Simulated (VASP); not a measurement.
# Be6S (P4mm) in VASP: single point with PBE

Aim: the single point of Be6S with PBE.

Program: VASP 6.6.1. These are calculated values, not measurements. Logs are shortened: lines on timing, memory, paths and dates and some standing lists are left out, and cuts for length are marked.

### Step 1. The cell of the first run

It takes space group P4mm (No. 99, tetragonal). The conventional cell has a = 4.717 Å, b = 4.717 Å, c = 4.321 Å, α = 90.00°, β = 90.00°, γ = 90.00°. Within 2.5 Å of Be (site symmetry m) lie 3 Be at 1.89 to 2.00 Å and 1 S at 2.08 Å. Within 2.8 Å of Be (site symmetry 4mm) lie 10 Be at 2.12 to 2.66 Å. Within 2.9 Å of Be (site symmetry 4mm) lie 10 Be at 2.12 to 2.87 Å. S (site symmetry 4mm) has 4 Be at 2.08 Å within 2.8 Å.

The cell was generated, and may not be a known phase.

### Step 2. Single point, PBE

Contents of INCAR:

```
SYSTEM = Be6S
PREC = Accurate ; ENCUT = 600
EDIFF = 1E-6 ; ISMEAR = 0
SIGMA = 0.2 ; LREAL = .False.
LASPH = .True. ; NELM = 120
ALGO = Normal ; ISIF = 2
LWAVE = .False. ; LCHARG = .True.
GGA = PE ; LELF = .True.
LVHAR = .True. ; NBANDS = 18
GGA_COMPAT = .False.
```

Contents of KPOINTS:

```
Automatic mesh
0
Gamma
  4 4 4
  0 0 0
```

Contents of POSCAR:

```
Be6S
1.0
    4.7169636687      0.0000000000      0.0000000000
    0.0000000000      4.7169636687      0.0000000000
    0.0000000000      0.0000000000      4.3213378499
Be S
6 1
Direct
    0.7001928863      0.0000000000      0.1239906348
    0.2998071137      0.0000000000      0.1239906348
    0.0000000000      0.7001928863      0.1239906348
    0.0000000000      0.2998071137      0.1239906348
    0.5000000000      0.5000000000      0.3037009442
    0.5000000000      0.5000000000      0.8127984942
    0.0000000000      0.0000000000      0.7717756225
```

Potentials or basis: VASP PAW PBE potentials, release 64 (Be, S).

Started as:

```
> cat potpaw_PBE.64/Be/POTCAR potpaw_PBE.64/S/POTCAR > POTCAR
> mpirun -np 1 vasp_std > vasp.out
```

OUTCAR:

```text
SYSTEM = Be6S
   PREC = Accurate
   ENCUT = 600
   EDIFF = 1E-6
   ISMEAR = 0
   LREAL = .False.
   LASPH = .True.
   NELM = 120
   ISIF = 2
   GGA = PE

 ion  position               nearest neighbor table
   1  0.700  0.000  0.124-   2 1.89   3 2.00   4 2.00   7 2.08
   2  0.300  0.000  0.124-   1 1.89   3 2.00   4 2.00   7 2.08
   3  0.000  0.700  0.124-   4 1.89   2 2.00   1 2.00   7 2.08
   4  0.000  0.300  0.124-   3 1.89   2 2.00   1 2.00   7 2.08
   5  0.500  0.500  0.304-   6 2.12   6 2.20
   6  0.500  0.500  0.813-   5 2.12   5 2.20
   7  0.000  0.000  0.772-   1 2.08   2 2.08   3 2.08   4 2.08

  LATTYP: Found a simple tetragonal cell.
 ALAT       =     4.7169636687
 C/A-ratio  =     0.9161270159

  Lattice vectors:

 A1 = (   4.7169636687,   0.0000000000,   0.0000000000)
 A2 = (   0.0000000000,   4.7169636687,   0.0000000000)
 A3 = (   0.0000000000,   0.0000000000,   4.3213378499)

Analysis of symmetry for initial positions (statically):
=====================================================================
 Subroutine PRICEL returns:
 Original cell was already a primitive cell.

 Routine SETGRP: Setting up the symmetry group for a
 simple tetragonal supercell.

 Subroutine GETGRP returns: Found  8 space group operations
 (whereof  8 operations were pure point group operations)
 out of a pool of 16 trial point group operations.

The static configuration has the point symmetry C_4v.

Analysis of symmetry for dynamics (positions and initial velocities):
=====================================================================
 Subroutine PRICEL returns:
 Original cell was already a primitive cell.

 Routine SETGRP: Setting up the symmetry group for a
 simple tetragonal supercell.

 Subroutine GETGRP returns: Found  8 space group operations
 (whereof  8 operations were pure point group operations)
 out of a pool of 16 trial point group operations.

The dynamic configuration has the point symmetry C_4v.

 Subroutine INISYM returns: Found  8 space group operations
 (whereof  8 operations are pure point group operations),
 and found     1 'primitive' translations

----------------------------------------------------------------------------------------

[... 96 lines left out ...]
   LREAL  =      F    real-space projection
   EDIFFG = 0.1E-04   stopping-criterion for IOM
   NSW    =      0    number of steps for IOM
   IBRION =     -1    ionic relax: 0-MD 1-quasi-New 2-CG
   NFREE  =      0    steps in history (QN), initial steepest desc. (CG)
   ISIF   =      2    stress and relaxation
   ISYM   =      2    0-nonsym 1-usesym 2-fastsym
   POTIM  = 0.5000    time-step for ionic-motion
   TEBEG  =    0.0;   TEEND  =   0.0 temperature during run
   PSTRESS=    0.0 pullay stress
   NELECT =      18.0000    total number of electrons
   NUPDOWN=      -1.0000    fix difference up-down
   EMIN   =  10.00;   EMAX   =-10.00  energy-range for DOS
   EFERMI =   0.00;   METHOD = LEGACY
   ISMEAR =     0;   SIGMA  =   0.20  broadening in eV -4-tet -1-fermi 0-gaus
   EFERMI_NEDOS =   21; number of points for ismear=-14 and -15
   IALGO  =     38    algorithm
   IMIX   =      4    mixing-type and parameters
     AMIX     =   0.40;   BMIX     =  1.00
     AMIX_MAG =   1.60;   BMIX_MAG =  1.00
  volume/ion in A,a.u.               =      13.74        92.69
  Fermi-wavevector in a.u.,A,eV,Ry     =   0.936522  1.769770 11.933304  0.877073
  Thomas-Fermi vector in A             =   2.063540
   LORBIT       =      0    0 simple, 1 ext, 2 COOP (PROOUT), +10 PAW based schemes
   GGA     = PE    functional components
   LHFCALC =     F    Hartree Fock is set to
   AEXX    =    0.0000 exact exchange contribution
   IVDW    =     0    specifies the selected vdW correction
   LEPSILON=     F    determine dielectric tensor
   LRPA    =     F    only Hartree local field effects (RPA)
 non-spin polarized calculation
 Gauss-broadening in eV      SIGMA  =   0.20
  energy-cutoff  :      600.00
  volume of cell :       96.15
 maximum number of plane-waves:      3229
 NGX is ok and might be reduce to    40

 number of electron      18.0000000 magnetization

 Free energy of the ion-electron system (eV)
  ---------------------------------------------------
  ext. energy  EPLUGINS =         0.00000000
  ---------------------------------------------------
  free energy    TOTEN  =       -20.82503982 eV

  energy without entropy =      -20.78594955  energy(sigma->0) =      -20.80549469

 E-fermi :   3.4051     XC(G=0):  -8.9812

 val. band max:        3.3908520380   @ k =   0.5000   0.0000   0.0000
 cond. band min:       3.4252318213   @ k =   0.0000   0.0000   0.2500
 fundamental gap:      0.0343797833
 Fermi energy:         3.4050890096

 k-point     1 :       0.0000    0.0000    0.0000
  band No.  band energies     occupation
      1     -11.0921      2.00000
      2      -2.9852      2.00000
      3      -1.8900      2.00000
      4      -1.8900      2.00000
      5      -1.8363      2.00000
      6       0.7963      2.00000
[... 355 lines left out ...]
      5      -1.5921      2.00000
      6       0.0830      2.00000
[... 10 lines left out ...]
     17      10.3715      0.00000
     18      10.4276      0.00000

------------------------ aborting loop because EDIFF is reached ----------------------------------------

  FORCE on cell =-STRESS in cart. coord.  units (eV):
  Direction    XX          YY          ZZ          XY          YZ          ZX
  --------------------------------------------------------------------------------------
  -------------------------------------------------------------------------------------
  Total        0.0353843      0.0353843      0.1204881      0.0000000      0.0000000      0.0000000
  in kB        0.5896274      0.5896274      2.0077581      0.0000000      0.0000000      0.0000000
  external PRESSURE =       1.0623376 kB  Pullay stress =       0.0000000 kB

 VOLUME and BASIS-vectors are now :
 -----------------------------------------------------------------------------
  energy-cutoff  :      600.00
  volume of cell :       96.15
      direct lattice vectors                 reciprocal lattice vectors
     4.716963669  0.000000000  0.000000000     0.212000785  0.000000000  0.000000000
     0.000000000  4.716963669  0.000000000     0.000000000  0.212000785  0.000000000
     0.000000000  0.000000000  4.321337850     0.000000000  0.000000000  0.231409817

 POSITION                                       TOTAL-FORCE (eV/Angst)
 -----------------------------------------------------------------------------------
      3.30278      0.00000      0.53581         0.009296      0.000000     -0.003849
      1.41418      0.00000      0.53581        -0.009296      0.000000     -0.003849
      0.00000      3.30278      0.53581         0.000000      0.009296     -0.003849
      0.00000      1.41418      0.53581        -0.000000     -0.009296     -0.003849
      2.35848      2.35848      1.31239        -0.000000      0.000000     -0.015702
      2.35848      2.35848      3.51238        -0.000000     -0.000000      0.009072
      0.00000      0.00000      3.33510        -0.000000     -0.000000      0.022026
 -----------------------------------------------------------------------------------
    total drift:                               -0.000000      0.000000     -0.000526

  FREE ENERGIE OF THE ION-ELECTRON SYSTEM (eV)
  ---------------------------------------------------
  free  energy   TOTEN  =       -20.8250398223 eV

  energy  without entropy=      -20.7859495534  energy(sigma->0) =      -20.80549469
```

It took 32 s on 1 thread of Intel Xeon (Emerald Rapids), shared host; peak memory 0.22 GiB.

Results:

* Free energy: -20.8250 eV
* Pressure: 0.1 GPa
* Largest force: 0.022 eV/Å
* Band gap on the k mesh: zero (bands 9 and 10 overlap by 1.38 eV)

Forces on the atoms (eV/Å):
```
Be   0.009  0.000 -0.004
Be  -0.009  0.000 -0.004
Be   0.000  0.009 -0.004
Be   0.000 -0.009 -0.004
Be   0.000  0.000 -0.016
Be   0.000  0.000  0.009
S    0.000  0.000  0.022
```

Levels at points of the mesh, in eV from the Fermi level:
```tsv
k point	band 6	band 7	band 8	band 9	band 10	band 11	band 12	band 13
(0.00, 0.00, 0.00)	-2.61	-2.03	-0.60	-0.60	-0.15	1.21	2.00	3.77
(0.50, 0.00, 0.00)	-3.04	-2.34	-2.00	-0.50	-0.01	1.43	2.27	3.70
(0.50, 0.50, 0.00)	-2.21	-2.09	-2.09	-0.15	1.87	1.87	3.25	3.25
(0.00, 0.00, 0.50)	-2.63	-1.57	-1.43	-1.43	1.50	1.68	1.98	2.18
(0.50, 0.00, 0.50)	-3.19	-1.79	-1.30	-0.19	0.39	0.50	2.22	2.51
(0.50, 0.50, 0.50)	-3.32	-3.32	-2.07	1.12	1.12	1.75	3.91	3.91
```

Caveat: the k points lie up to 0.36 Å⁻¹ apart, too coarse for converged energies and pressures of a metal.

The gap in the log of VASP goes by the Fermi energy; the results here count the filled bands.